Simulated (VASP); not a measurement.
**WS2: single point with PBEsol+D4**

The system is WS2, a slab with vacuum.

```
S W
1.0
     3.13074    0.00000    0.00000
    -1.56537    2.71130    0.00000
     0.00000    0.00000   25.01524
S W
2 1
Direct
  0.66667 0.33333 0.58080
  0.66667 0.33333 0.70778
  0.00000 0.00000 0.64518
```

| Quantity | Value |
| --- | --- |
| Program | VASP 6.6.1 |
| Task | single point |
| Functional | PBEsol |
| Dispersion | D4 |
| Potentials or basis | VASP PAW PBE potentials, release 64 (S, W_sv) |
| Cutoff | 400 eV |
| k mesh | 12 × 12 × 1 |
| Occupations | gaussian, width 0.04 eV |
| Spin | no spin polarisation |
| Dipole correction | yes |
| Further INCAR settings | ALGO = Normal; EDIFF = 1e-06; NBANDS = 20; NELMDL = -8 |

The largest force is 0.732 eV/Å, the band gap on the k mesh is 1.92 eV (least direct gap 2.05 eV) and the dispersion energy per atom is -0.175 eV.

Forces in eV/Å, atoms in the order of the input:
```
S    0.000  0.000  0.699
S    0.000  0.000  0.033
W    0.000  0.000 -0.732
```

Levels at points of the mesh, in eV from the valence-band top:
| k point | band 9 | band 10 | band 11 | band 12 | band 13 | band 14 | band 15 | band 16 | band 17 | band 18 |
| --- | --- | --- | --- | --- | --- | --- | --- | --- | --- | --- |
| (0.00, 0.00, 0.00) | -2.74 | -2.31 | -1.46 | -1.46 | -0.26 | 2.97 | 2.97 | 3.17 | 3.17 | 5.11 |
| (0.50, 0.00, 0.00) | -4.52 | -3.36 | -2.29 | -1.10 | -0.99 | 3.09 | 3.42 | 4.04 | 4.79 | 5.22 |

Run time: 2.4 min on 1 thread of Intel Xeon 8259CL, with other jobs on the host, peak memory 0.25 GiB.

Caveat: the PAW data sets were made with another functional, which shifts forces and pressure a little; spin-orbit coupling is left out, which moves the levels of the heavy elements.
